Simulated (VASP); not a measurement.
# Cd3Te2 (P4/mmm) in VASP: single point with PBE

Aim: the single point of Cd3Te2 with PBE.

Everything below comes from runs of VASP 6.6.1. Logs are shortened: lines on timing, memory, paths and dates and some standing lists are left out, and cuts for length are marked.

## (1) The cell of the first run

Symmetry: P4/mmm, No. 123, tetragonal system. Conventional cell: a = 5.997 Å, b = 5.997 Å, c = 5.687 Å, α = 90.00°, β = 90.00°, γ = 90.00°. Cd (site symmetry mmm) has 2 Te at 2.84 Å within 3.7 Å. Cd (site symmetry 4/mmm) has 4 Te at 3.00 Å within 3.9 Å. Te (site symmetry mmm) has 4 Cd at 2.84 to 3.00 Å within 3.7 Å.

The cell was generated, and may not be a known phase.

## (2) Single point, PBE

Contents of INCAR:

```
PREC = Accurate
ENCUT = 500
EDIFF = 1E-6
ISMEAR = 0
SIGMA = 0.2
LREAL = False
LASPH = True
NELM = 120
ALGO = Normal
ISIF = 2
LWAVE = False
LCHARG = False
GGA = PE
NBANDS = 32
GGA_COMPAT = False
```

Contents of KPOINTS:

```
Automatic mesh
0
Gamma
  3 3 4
```

Contents of POSCAR:

```
Cd3Te2
1.0
    5.9969922411      0.0000000000      0.0000000000
    0.0000000000      5.9969922411      0.0000000000
    0.0000000000      0.0000000000      5.6865659954
Cd Te
3 2
Direct
    0.5000000000      0.0000000000      0.0000000000
    0.0000000000      0.5000000000      0.0000000000
    0.0000000000      0.0000000000      0.5000000000
    0.5000000000      0.0000000000      0.5000000000
    0.0000000000      0.5000000000      0.5000000000
```

Potentials or basis: VASP PAW PBE potentials, release 64 (Cd, Te).

Run with:

```console
cat potpaw_PBE.64/Cd/POTCAR potpaw_PBE.64/Te/POTCAR > POTCAR
mpirun -np 1 vasp_std > vasp.out
```

OUTCAR:

```text
PREC = Accurate
   ENCUT = 500
   EDIFF = 1E-6
   ISMEAR = 0
   LREAL = False
   LASPH = True
   NELM = 120
   ISIF = 2
   GGA = PE

 ion  position               nearest neighbor table
   1  0.500  0.000  0.000-   4 2.84   4 2.84
   2  0.000  0.500  0.000-   5 2.84   5 2.84
   3  0.000  0.000  0.500-   4 3.00   5 3.00   5 3.00   4 3.00
   4  0.500  0.000  0.500-   1 2.84   1 2.84   3 3.00   3 3.00
   5  0.000  0.500  0.500-   2 2.84   2 2.84   3 3.00   3 3.00

  LATTYP: Found a simple tetragonal cell.
 ALAT       =     5.9969922411
 C/A-ratio  =     0.9482363436

  Lattice vectors:

 A1 = (   5.9969922411,   0.0000000000,   0.0000000000)
 A2 = (   0.0000000000,   5.9969922411,   0.0000000000)
 A3 = (   0.0000000000,   0.0000000000,   5.6865659954)

Analysis of symmetry for initial positions (statically):
=====================================================================
 Subroutine PRICEL returns:
 Original cell was already a primitive cell.

 Routine SETGRP: Setting up the symmetry group for a
 simple tetragonal supercell.

 Subroutine GETGRP returns: Found 16 space group operations
 (whereof 16 operations were pure point group operations)
 out of a pool of 16 trial point group operations.

The static configuration has the point symmetry D_4h.

Analysis of symmetry for dynamics (positions and initial velocities):
=====================================================================
 Subroutine PRICEL returns:
 Original cell was already a primitive cell.

 Routine SETGRP: Setting up the symmetry group for a
 simple tetragonal supercell.

 Subroutine GETGRP returns: Found 16 space group operations
 (whereof 16 operations were pure point group operations)
 out of a pool of 16 trial point group operations.

The dynamic configuration has the point symmetry D_4h.

 Subroutine INISYM returns: Found 16 space group operations
 (whereof 16 operations are pure point group operations),
 and found     1 'primitive' translations

----------------------------------------------------------------------------------------

                                     Primitive cell

  volume of cell :     204.5112

  direct lattice vectors                    reciprocal lattice vectors
     5.996992241  0.000000000  0.000000000     0.166750257  0.000000000  0.000000000
     0.000000000  5.996992241  0.000000000     0.000000000  0.166750257  0.000000000
     0.000000000  0.000000000  5.686565995     0.000000000  0.000000000  0.175853055

  length of vectors
     5.996992241  5.996992241  5.686565995     0.166750257  0.166750257  0.175853055

  position of ions in fractional coordinates (direct lattice)
     0.500000000  0.000000000  0.000000000
     0.000000000  0.500000000  0.000000000
     0.000000000  0.000000000  0.500000000
     0.500000000  0.000000000  0.500000000
     0.000000000  0.500000000  0.500000000

  ion indices of the primitive-cell ions
   primitive index   ion index
                 1           1
                 2           2
                 3           3
                 4           4
                 5           5

----------------------------------------------------------------------------------------

 KPOINTS: Automatic mesh

Automatic generation of k-mesh.
 Grid dimensions read from file:
 generate k-points for:    3    3    4

 Generating k-lattice:

  Cartesian coordinates                     Fractional coordinates (reciprocal lattice)
     0.055583419  0.000000000  0.000000000     0.333333333  0.000000000  0.000000000
     0.000000000  0.055583419  0.000000000     0.000000000  0.333333333  0.000000000
     0.000000000  0.000000000  0.043963264     0.000000000  0.000000000  0.250000000

  Length of vectors
     0.055583419  0.055583419  0.043963264

  Shift w.r.t. Gamma in fractional coordinates (k-lattice)
     0.000000000  0.000000000  0.000000000

 Subroutine IBZKPT returns following result:
 ===========================================

 Found      9 irreducible k-points:

 Following reciprocal coordinates:
            Coordinates               Weight
  0.000000  0.000000  0.000000      1.000000
  0.333333  0.000000  0.000000      4.000000
  0.333333  0.333333  0.000000      4.000000
  0.000000  0.000000  0.250000      2.000000
  0.333333  0.000000  0.250000      8.000000
  0.333333  0.333333  0.250000      8.000000
  0.000000  0.000000  0.500000      1.000000
  0.333333  0.000000  0.500000      4.000000
  0.333333  0.333333  0.500000      4.000000
   k-points           NKPTS =      9   k-points in BZ     NKDIM =      9   number of bands    NBANDS=     32
   number of dos      NEDOS =    301   number of ions     NIONS =      5
   total plane-waves  NPLWV =  96768
   dimension x,y,z NGX =    48 NGY =   48 NGZ =   42
   dimension x,y,z NGXF=    96 NGYF=   96 NGZF=   84
   ions per type =               3   2
   NGX,Y,Z   is equivalent  to a cutoff of  13.31, 13.31, 12.28 a.u.
   NGXF,Y,Z  is equivalent  to a cutoff of  26.61, 26.61, 24.56 a.u.
 SYSTEM =  unknown system
   PREC   = accura    normal or accurate (medium, high low for compatibility)
   ISTART =      0    job   : 0-new  1-cont  2-samecut
   ICHARG =      2    charge: 1-file 2-atom 10-const
   ISPIN  =      1    spin polarized calculation?
   LNONCOLLINEAR =      F non collinear calculations
   LSORBIT =      F    spin-orbit coupling
   LASPH  =      T    aspherical Exc in radial PAW
   ENCUT  =  500.0 eV  36.75 Ry    6.06 a.u.  10.93 10.93 10.37*2*pi/ulx,y,z
   NELM   =    120;   NELMIN=  2; NELMDL= -5     # of ELM steps
   EDIFF  = 0.1E-05   stopping-criterion for ELM
   LREAL  =      F    real-space projection
   EDIFFG = 0.1E-04   stopping-criterion for IOM
   NSW    =      0    number of steps for IOM
   IBRION =     -1    ionic relax: 0-MD 1-quasi-New 2-CG
   NFREE  =      0    steps in history (QN), initial steepest desc. (CG)
   ISIF   =      2    stress and relaxation
   ISYM   =      2    0-nonsym 1-usesym 2-fastsym
   POTIM  = 0.5000    time-step for ionic-motion
   TEBEG  =    0.0;   TEEND  =   0.0 temperature during run
   PSTRESS=    0.0 pullay stress
   NELECT =      48.0000    total number of electrons
   NUPDOWN=      -1.0000    fix difference up-down
   EMIN   =  10.00;   EMAX   =-10.00  energy-range for DOS
   EFERMI =   0.00;   METHOD = LEGACY
   ISMEAR =     0;   SIGMA  =   0.20  broadening in eV -4-tet -1-fermi 0-gaus
   EFERMI_NEDOS =   21; number of points for ismear=-14 and -15
   IALGO  =     38    algorithm
   IMIX   =      4    mixing-type and parameters
     AMIX     =   0.40;   BMIX     =  1.00
     AMIX_MAG =   1.60;   BMIX_MAG =  1.00
  volume/ion in A,a.u.               =      40.90       276.02
  Fermi-wavevector in a.u.,A,eV,Ry     =   1.009833  1.908308 13.874714  1.019763
  Thomas-Fermi vector in A             =   2.142785
   LORBIT       =      0    0 simple, 1 ext, 2 COOP (PROOUT), +10 PAW based schemes
   GGA     = PE    functional components
   LHFCALC =     F    Hartree Fock is set to
   AEXX    =    0.0000 exact exchange contribution
   IVDW    =     0    specifies the selected vdW correction
   LEPSILON=     F    determine dielectric tensor
   LRPA    =     F    only Hartree local field effects (RPA)
 non-spin polarized calculation
 Gauss-broadening in eV      SIGMA  =   0.20
  energy-cutoff  :      500.00
  volume of cell :      204.51
 maximum number of plane-waves:      5214
 NGX is ok and might be reduce to    48

 number of electron      48.0000010 magnetization

 Free energy of the ion-electron system (eV)
  ---------------------------------------------------
  ext. energy  EPLUGINS =         0.00000000
  ---------------------------------------------------
  free energy    TOTEN  =        -7.66854224 eV

  energy without entropy =       -7.61334368  energy(sigma->0) =       -7.64094296

 E-fermi :   1.4676     XC(G=0):  -7.8153

 val. band max:        1.3723865513   @ k =   0.3333   0.0000   0.2500
 cond. band min:       1.5225730230   @ k =   0.3333   0.3333   0.2500
 fundamental gap:      0.1501864718
 Fermi energy:         1.4675743138

 k-point     1 :       0.0000    0.0000    0.0000
  band No.  band energies     occupation
      1     -10.1278      2.00000
      2      -9.7399      2.00000
      3      -7.4697      2.00000
      4      -7.4697      2.00000
      5      -7.4387      2.00000
      6      -7.3956      2.00000
[... 24 lines left out ...]
     31       6.5996      0.00000
     32       6.9896      0.00000

 k-point     2 :       0.3333    0.0000    0.0000
  band No.  band energies     occupation
      1      -9.9892      2.00000
      2      -9.7497      2.00000
      3      -7.5064      2.00000
      4      -7.4670      2.00000
      5      -7.4369      2.00000
      6      -7.4163      2.00000
[... 24 lines left out ...]
     31       5.8604      0.00000
     32       6.9432      0.00000

 k-point     3 :       0.3333    0.3333    0.0000
  band No.  band energies     occupation
      1      -9.8545      2.00000
      2      -9.7477      2.00000
      3      -7.5290      2.00000
      4      -7.4873      2.00000
      5      -7.4369      2.00000
      6      -7.4321      2.00000
[... 24 lines left out ...]
     31       6.6036      0.00000
     32       6.7524      0.00000

 k-point     4 :       0.0000    0.0000    0.2500
  band No.  band energies     occupation
      1      -9.9792      2.00000
      2      -9.5786      2.00000
      3      -7.4791      2.00000
      4      -7.4682      2.00000
      5      -7.4489      2.00000
      6      -7.4489      2.00000
[... 24 lines left out ...]
     31       6.3987      0.00000
     32       6.3987      0.00000

 k-point     5 :       0.3333    0.0000    0.2500
  band No.  band energies     occupation
      1      -9.8337      2.00000
      2      -9.5781      2.00000
      3      -7.5292      2.00000
      4      -7.4747      2.00000
      5      -7.4475      2.00000
      6      -7.4414      2.00000
[... 24 lines left out ...]
     31       6.4556      0.00000
     32       7.0318      0.00000

 k-point     6 :       0.3333    0.3333    0.2500
  band No.  band energies     occupation
      1      -9.6848      2.00000
      2      -9.5725      2.00000
      3      -7.5593      2.00000
      4      -7.5022      2.00000
      5      -7.4408      2.00000
      6      -7.4399      2.00000
[... 24 lines left out ...]
     31       6.3334      0.00000
     32       6.6960      0.00000

 k-point     7 :       0.0000    0.0000    0.5000
  band No.  band energies     occupation
      1      -9.7977      2.00000
      2      -9.3741      2.00000
      3      -7.6554      2.00000
      4      -7.6267      2.00000
      5      -7.4038      2.00000
      6      -7.4038      2.00000
[... 24 lines left out ...]
     31       5.8403      0.00000
     32       5.8403      0.00000

 k-point     8 :       0.3333    0.0000    0.5000
  band No.  band energies     occupation
      1      -9.6407      2.00000
      2      -9.3547      2.00000
      3      -7.6630      2.00000
      4      -7.6388      2.00000
      5      -7.4792      2.00000
      6      -7.4079      2.00000
[... 24 lines left out ...]
     31       5.6862      0.00000
     32       6.4577      0.00000

 k-point     9 :       0.3333    0.3333    0.5000
  band No.  band energies     occupation
      1      -9.4658      2.00000
      2      -9.3429      2.00000
      3      -7.6641      2.00000
      4      -7.6576      2.00000
      5      -7.5163      2.00000
      6      -7.4530      2.00000
[... 24 lines left out ...]
     31       6.2667      0.00000
     32       6.3911      0.00000

------------------------ aborting loop because EDIFF is reached ----------------------------------------

  FORCE on cell =-STRESS in cart. coord.  units (eV):
  Direction    XX          YY          ZZ          XY          YZ          ZX
  --------------------------------------------------------------------------------------
  -------------------------------------------------------------------------------------
  Total        0.0341018      0.0341018      0.4474681      0.0000000     -0.0000000     -0.0000000
  in kB        0.2671595      0.2671595      3.5055453      0.0000000     -0.0000000     -0.0000000
  external PRESSURE =       1.3466214 kB  Pullay stress =       0.0000000 kB

 VOLUME and BASIS-vectors are now :
 -----------------------------------------------------------------------------
  energy-cutoff  :      500.00
  volume of cell :      204.51
      direct lattice vectors                 reciprocal lattice vectors
     5.996992241  0.000000000  0.000000000     0.166750257  0.000000000  0.000000000
     0.000000000  5.996992241  0.000000000     0.000000000  0.166750257  0.000000000
     0.000000000  0.000000000  5.686565995     0.000000000  0.000000000  0.175853055

 POSITION                                       TOTAL-FORCE (eV/Angst)
 -----------------------------------------------------------------------------------
      2.99850      0.00000      0.00000         0.000000      0.000000      0.000000
      0.00000      2.99850      0.00000         0.000000      0.000000      0.000000
      0.00000      0.00000      2.84328         0.000000      0.000000      0.000000
      2.99850      0.00000      2.84328         0.000000      0.000000      0.000000
      0.00000      2.99850      2.84328         0.000000      0.000000      0.000000
 -----------------------------------------------------------------------------------
    total drift:                                0.000000      0.000000      0.000000

  FREE ENERGIE OF THE ION-ELECTRON SYSTEM (eV)
  ---------------------------------------------------
  free  energy   TOTEN  =        -7.6685422441 eV

  energy  without entropy=       -7.6133436772  energy(sigma->0) =       -7.64094296
```

Run time: 78 s. Hardware: 1 thread of Intel Xeon (Emerald Rapids), shared host; peak memory 0.31 GiB.

What came out:

```yaml
Free_energy: -7.6685 eV
Pressure: 0.1 GPa
Band_gap_on_the_k_mesh: zero (bands 24 and 25 overlap by 1.91 eV)
```

Caveat: spin-orbit coupling is left out, which moves the levels of the heavy elements.

The gap in the log of VASP goes by the Fermi energy; the results here count the filled bands.